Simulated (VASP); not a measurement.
# SbAs in VASP: notebook

Runs on SbAs. Level: PBE+D3(BJ). Tasks: single point.

Program: VASP 6.6.1. These are calculated values, not measurements. Logs are shortened: lines on timing, memory, paths and dates and some standing lists are left out, and cuts for length are marked.

### 1 The cell of the first run

The cell holds a slab with vacuum, 2 atoms: a = 3.585 Å, b = 3.585 Å, c = 28.000 Å, α = 90.00°, β = 90.00°, γ = 120.00°.

### 2 Single point, PBE+D3(BJ)

INCAR

```
  PREC = Accurate
  ENCUT = 400
  EDIFF = 1E-6
  ISMEAR = 0
  SIGMA = 0.02
  LREAL = F
  LASPH = T
  NELM = 120
  ALGO = Normal
  ISIF = 2
  LWAVE = F
  LCHARG = F
  LDIPOL = T
  IDIPOL = 3
  DIPOL = 0.5 0.5 0.500
  GGA = PE
  IVDW = 12
  NBANDS = 12
  GGA_COMPAT = F
  NELMDL = -8
```

KPOINTS

```
regular mesh
0
Gamma
  9 9 1
```

POSCAR

```
SbAs
1.0
    3.5850000000      0.0000000000      0.0000000000
   -1.7925000000      3.1047010726      0.0000000000
    0.0000000000      0.0000000000     28.0000000000
As Sb
1 1
Direct
    0.3333333333      0.6666666667      0.5000000000
    0.6666666667      0.3333333333      0.5000000000
```

Potentials or basis: VASP PAW PBE potentials, release 64 (As, Sb).

Run with:

```sh
$ cat potpaw_PBE.64/As/POTCAR potpaw_PBE.64/Sb/POTCAR > POTCAR
$ mpirun -np 1 vasp_std > vasp.out
```

OUTCAR:

```text
PREC = Accurate
   ENCUT = 400
   EDIFF = 1E-6
   ISMEAR = 0
   LREAL = F
   LASPH = T
   NELM = 120
   ISIF = 2
   GGA = PE
   IVDW = 12
   NELMDL = -8
 IVDW          = 12

 ion  position               nearest neighbor table
   1  0.333  0.667  0.500-   2 2.07   2 2.07   2 2.07
   2  0.667  0.333  0.500-   1 2.07   1 2.07   1 2.07

  LATTYP: Found a hexagonal cell.
 ALAT       =     3.5850000000
 C/A-ratio  =     7.8103207810

  Lattice vectors:

 A1 = (   3.5850000000,   0.0000000000,   0.0000000000)
 A2 = (  -1.7925000000,   3.1047010726,   0.0000000000)
 A3 = (   0.0000000000,   0.0000000000,  28.0000000000)

Analysis of symmetry for initial positions (statically):
=====================================================================
 Subroutine PRICEL returns:
 Original cell was already a primitive cell.

 Routine SETGRP: Setting up the symmetry group for a
 hexagonal supercell.

 Subroutine GETGRP returns: Found 12 space group operations
 (whereof 12 operations were pure point group operations)
 out of a pool of 24 trial point group operations.

The static configuration has the point symmetry D_3h.

Analysis of symmetry for dynamics (positions and initial velocities):
=====================================================================
 Subroutine PRICEL returns:
 Original cell was already a primitive cell.

 Routine SETGRP: Setting up the symmetry group for a
 hexagonal supercell.

 Subroutine GETGRP returns: Found 12 space group operations
 (whereof 12 operations were pure point group operations)
 out of a pool of 24 trial point group operations.

The dynamic configuration has the point symmetry D_3h.

 Subroutine INISYM returns: Found 12 space group operations
 (whereof 12 operations are pure point group operations),
 and found     1 'primitive' translations

----------------------------------------------------------------------------------------

                                     Primitive cell

  volume of cell :     311.6499

  direct lattice vectors                    reciprocal lattice vectors
     3.585000000  0.000000000  0.000000000     0.278940028  0.161046100  0.000000000
    -1.792500000  3.104701073  0.000000000     0.000000000  0.322092200  0.000000000
     0.000000000  0.000000000 28.000000000     0.000000000  0.000000000  0.035714286

  length of vectors
     3.585000000  3.585000000 28.000000000     0.322092200  0.322092200  0.035714286

  position of ions in fractional coordinates (direct lattice)
     0.333333333  0.666666667  0.500000000
     0.666666667  0.333333333  0.500000000

  ion indices of the primitive-cell ions
   primitive index   ion index
                 1           1
                 2           2

----------------------------------------------------------------------------------------

 KPOINTS: regular mesh

Automatic generation of k-mesh.
 Grid dimensions read from file:
 generate k-points for:    9    9    1

 Generating k-lattice:

  Cartesian coordinates                     Fractional coordinates (reciprocal lattice)
     0.030993336  0.017894011  0.000000000     0.111111111  0.000000000  0.000000000
     0.000000000  0.035788022  0.000000000     0.000000000  0.111111111  0.000000000
     0.000000000  0.000000000  0.035714286     0.000000000  0.000000000  1.000000000

  Length of vectors
     0.035788022  0.035788022  0.035714286

  Shift w.r.t. Gamma in fractional coordinates (k-lattice)
     0.000000000  0.000000000  0.000000000

 Subroutine IBZKPT returns following result:
 ===========================================

 Found     12 irreducible k-points:

 Following reciprocal coordinates:
            Coordinates               Weight
  0.000000  0.000000  0.000000      1.000000
  0.111111  0.000000  0.000000      6.000000
  0.222222  0.000000  0.000000      6.000000
  0.333333  0.000000  0.000000      6.000000
  0.444444  0.000000  0.000000      6.000000
  0.111111  0.111111  0.000000      6.000000
  0.222222  0.111111  0.000000     12.000000
  0.333333  0.111111  0.000000     12.000000
  0.444444  0.111111  0.000000      6.000000
  0.222222  0.222222  0.000000      6.000000
  0.333333  0.222222  0.000000     12.000000
  0.333333  0.333333  0.000000      2.000000
   k-points           NKPTS =     12   k-points in BZ     NKDIM =     12   number of bands    NBANDS=     12
   number of dos      NEDOS =    301   number of ions     NIONS =      2
   total plane-waves  NPLWV = 110592
   dimension x,y,z NGX =    24 NGY =   24 NGZ =  192
   dimension x,y,z NGXF=    48 NGYF=   48 NGZF=  384
   ions per type =               1   1
   NGX,Y,Z   is equivalent  to a cutoff of  11.13, 11.13, 11.40 a.u.
   NGXF,Y,Z  is equivalent  to a cutoff of  22.26, 22.26, 22.80 a.u.
 SYSTEM =  unknown system
   PREC   = accura    normal or accurate (medium, high low for compatibility)
   ISTART =      0    job   : 0-new  1-cont  2-samecut
   ICHARG =      2    charge: 1-file 2-atom 10-const
   ISPIN  =      1    spin polarized calculation?
   LNONCOLLINEAR =      F non collinear calculations
   LSORBIT =      F    spin-orbit coupling
   LASPH  =      T    aspherical Exc in radial PAW
   ENCUT  =  400.0 eV  29.40 Ry    5.42 a.u.   5.85  5.85 45.66*2*pi/ulx,y,z
   NELM   =    120;   NELMIN=  2; NELMDL= -8     # of ELM steps
   EDIFF  = 0.1E-05   stopping-criterion for ELM
   LREAL  =      F    real-space projection
   EDIFFG = 0.1E-04   stopping-criterion for IOM
   NSW    =      0    number of steps for IOM
   IBRION =     -1    ionic relax: 0-MD 1-quasi-New 2-CG
   NFREE  =      0    steps in history (QN), initial steepest desc. (CG)
   ISIF   =      2    stress and relaxation
   ISYM   =      2    0-nonsym 1-usesym 2-fastsym
   POTIM  = 0.5000    time-step for ionic-motion
   TEBEG  =    0.0;   TEEND  =   0.0 temperature during run
   PSTRESS=    0.0 pullay stress
   NELECT =      10.0000    total number of electrons
   NUPDOWN=      -1.0000    fix difference up-down
   EMIN   =  10.00;   EMAX   =-10.00  energy-range for DOS
   EFERMI =   0.00;   METHOD = LEGACY
   ISMEAR =     0;   SIGMA  =   0.02  broadening in eV -4-tet -1-fermi 0-gaus
   EFERMI_NEDOS =   21; number of points for ismear=-14 and -15
   IALGO  =     38    algorithm
   IMIX   =      4    mixing-type and parameters
     AMIX     =   0.40;   BMIX     =  1.00
     AMIX_MAG =   1.60;   BMIX_MAG =  1.00
  volume/ion in A,a.u.               =     155.82      1051.56
  Fermi-wavevector in a.u.,A,eV,Ry     =   0.520219  0.983071  3.682109  0.270627
  Thomas-Fermi vector in A             =   1.537966
   LORBIT       =      0    0 simple, 1 ext, 2 COOP (PROOUT), +10 PAW based schemes
   GGA     = PE    functional components
   LHFCALC =     F    Hartree Fock is set to
   AEXX    =    0.0000 exact exchange contribution
   IVDW    =    12    specifies the selected vdW correction
   LEPSILON=     F    determine dielectric tensor
   LRPA    =     F    only Hartree local field effects (RPA)
 non-spin polarized calculation
 Gauss-broadening in eV      SIGMA  =   0.02
  energy-cutoff  :      400.00
  volume of cell :      311.65
 maximum number of plane-waves:      5706
 NGX is ok and might be reduce to    24
   NGX = 11   NGY = 11   NGZ = 91

 number of electron      10.0000000 magnetization

 number of electron       9.9999998 magnetization

 dipolmoment           0.000000      0.000000      0.000000 electrons x Angstroem

 Free energy of the ion-electron system (eV)
  ---------------------------------------------------
  ext. energy  EPLUGINS =         0.00000000
  ---------------------------------------------------
  free energy    TOTEN  =         1.16665573 eV

  energy without entropy =        1.16891236  energy(sigma->0) =        1.16778404

 E-fermi :  -1.4729     XC(G=0):  -1.7826

 val. band max:       -1.4758850028   @ k =   0.1111   0.0000   0.0000
 cond. band min:      -1.1561620493   @ k =   0.3333   0.0000   0.0000
 fundamental gap:      0.3197229535
 Fermi energy:        -1.4728621347

 k-point     1 :       0.0000    0.0000    0.0000
  band No.  band energies     occupation
      1     -19.7147      2.00000
      2      -8.5320      2.00000
      3      -6.0198      2.00000
      4      -6.0198      2.00000
      5      -2.1857      2.00000
      6      -0.0388      0.00000
      7      -0.0388      0.00000
      8       0.0561      0.00000
      9       1.2259      0.00000
     10       1.7164      0.00000
     11       2.0732      0.00000
     12       2.2575      0.00000

 k-point     2 :       0.1111    0.0000    0.0000
  band No.  band energies     occupation
      1     -19.5305      2.00000
      2      -8.3344      2.00000
      3      -7.5175      2.00000
      4      -6.4830      2.00000
      5      -1.4759      1.16926
      6      -0.0280      0.00000
      7       0.5176      0.00000
      8       0.7384      0.00000
      9       1.3817      0.00000
     10       1.9095      0.00000
     11       2.2359      0.00000
     12       2.4510      0.00000

 k-point     3 :       0.2222    0.0000    0.0000
  band No.  band energies     occupation
      1     -18.9833      2.00000
      2      -9.9671      2.00000
      3      -7.7546      2.00000
      4      -7.3778      2.00000
      5      -1.8731      2.00000
      6       0.5784      0.00000
      7       0.7740      0.00000
      8       2.1114      0.00000
      9       2.4377      0.00000
     10       2.5583      0.00000
     11       2.5646      0.00000
     12       2.8736      0.00000
[... 106 lines left out ...]
 k-point    11 :       0.3333    0.2222    0.0000
  band No.  band energies     occupation
      1     -16.6040      2.00000
      2     -14.0745      2.00000
      3     -10.5569      2.00000
      4      -5.3016      2.00000
      5      -3.0154      2.00000
      6       0.7469      0.00000
      7       1.7999      0.00000
      8       3.1352      0.00000
      9       3.7593      0.00000
     10       5.0180      0.00000
     11       5.3299      0.00000
     12       5.4033      0.00000

 k-point    12 :       0.3333    0.3333    0.0000
  band No.  band energies     occupation
      1     -16.0459      2.00000
      2     -14.5329      2.00000
      3     -11.1585      2.00000
      4      -4.6146      2.00000
      5      -3.6732      2.00000
      6       1.2800      0.00000
      7       2.3586      0.00000
      8       3.8521      0.00000
      9       4.2286      0.00000
     10       4.8574      0.00000
     11       5.2543      0.00000
     12       5.7924      0.00000

------------------------ aborting loop because EDIFF is reached ----------------------------------------

 vacuum level on the upper side and lower side of the slab       (xc-potential included)        -0.007        -0.007

 Edisp (eV)   -0.54014

 E8    (eV) :    -0.2578

  FORCE on cell =-STRESS in cart. coord.  units (eV):
  Direction    XX          YY          ZZ          XY          YZ          ZX
  --------------------------------------------------------------------------------------
  -------------------------------------------------------------------------------------
  Total      41.73534    41.73534    -0.00851     0.00000     0.00000     0.00000
  in kB     214.55942   214.55942    -0.04374     0.00000     0.00000     0.00000
  external pressure =      143.03 kB  Pullay stress =        0.00 kB

 VOLUME and BASIS-vectors are now :
 -----------------------------------------------------------------------------
  energy-cutoff  :      400.00
  volume of cell :      311.65
      direct lattice vectors                 reciprocal lattice vectors
     3.585000000  0.000000000  0.000000000     0.278940028  0.161046100  0.000000000
    -1.792500000  3.104701073  0.000000000     0.000000000  0.322092200  0.000000000
     0.000000000  0.000000000 28.000000000     0.000000000  0.000000000  0.035714286

 POSITION                                       TOTAL-FORCE (eV/Angst)
 -----------------------------------------------------------------------------------
     -0.00000      2.06980     14.00000         0.000000     -0.000000      0.000000
      1.79250      1.03490     14.00000        -0.000000      0.000000      0.000000
 -----------------------------------------------------------------------------------
    total drift:                                0.000002     -0.000001     -0.000000

  FREE ENERGIE OF THE ION-ELECTRON SYSTEM (eV)
  ---------------------------------------------------
  free  energy   TOTEN  =         0.6265152500 eV

  energy  without entropy=        0.6287718863  energy(sigma->0) =        0.62764357

 vacuum level on the upper side and lower side of the slab         1.702         1.702
```

Run time: 44 s. Hardware: 1 thread of Intel Xeon 8481C, shared host; peak memory 0.32 GiB.

What came out:

* Free energy: 0.6265 eV
* Band gap on the k mesh: zero (bands 5 and 6 overlap by 2.02 eV)
* Dispersion energy per atom: -0.270 eV

Levels at points of the mesh, in eV from the Fermi level:
```tsv
k point	band 2	band 3	band 4	band 5	band 6	band 7	band 8	band 9
(0.00, 0.00, 0.00)	-7.06	-4.55	-4.55	-0.71	1.43	1.43	1.53	2.70
```

Caveat: spin-orbit coupling is left out, which moves the levels of the heavy elements.

### 3 Single point, PBE+D3(BJ)

This run uses another cell than the first one.

INCAR

```
SYSTEM = SbAs
PREC = Accurate ; ENCUT = 400
EDIFF = 1E-6 ; ISMEAR = 0
SIGMA = 0.02 ; LREAL = .FALSE.
LASPH = .TRUE. ; NELM = 120
ALGO = Normal ; ISIF = 2
LWAVE = .FALSE. ; LCHARG = .TRUE.
LDIPOL = .TRUE. ; IDIPOL = 3
DIPOL = 0.5 0.5 0.500 ; GGA = PE
IVDW = 12 ; LELF = .TRUE.
LVHAR = .TRUE. ; LVACPOTAV = .TRUE.
NBANDS = 12 ; GGA_COMPAT = .FALSE.
NELMDL = -8
```

KPOINTS

```
Automatic mesh
0
G
  9 9 1
  0 0 0
```

POSCAR

```
SbAs
1.0
    3.8300000000      0.0000000000      0.0000000000
   -1.9150000000      3.3168772965      0.0000000000
    0.0000000000      0.0000000000     28.0000000000
As Sb
1 1
Direct
    0.3333333333      0.6666666667      0.5000000000
    0.6666666667      0.3333333333      0.5000000000
```

Potentials or basis: VASP PAW PBE potentials, release 64 (As, Sb).

Run with:

```sh
$ cat potpaw_PBE.64/As/POTCAR potpaw_PBE.64/Sb/POTCAR > POTCAR
$ mpirun -np 1 vasp_std > vasp.out
```

It took 90 s on 1 thread of Intel Xeon 8481C, shared host; peak memory 0.4 GiB.

It converged, with:

```yaml
Free_energy: -3.7274 eV
Band_gap_on_the_k_mesh: zero (bands 5 and 6 overlap by 0.79 eV)
Dispersion_energy_per_atom: -0.235 eV
```

Levels at points of the mesh, in eV from the Fermi level:
```csv
k point,band 2,band 3,band 4,band 5,band 6,band 7,band 8,band 9
"(0.00, 0.00, 0.00)",-5.48,-4.13,-4.13,-2.05,1.64,1.64,2.35,3.48
```

Caveat: spin-orbit coupling is left out, which moves the levels of the heavy elements.

The gap in the log of VASP goes by the Fermi energy; the results here count the filled bands.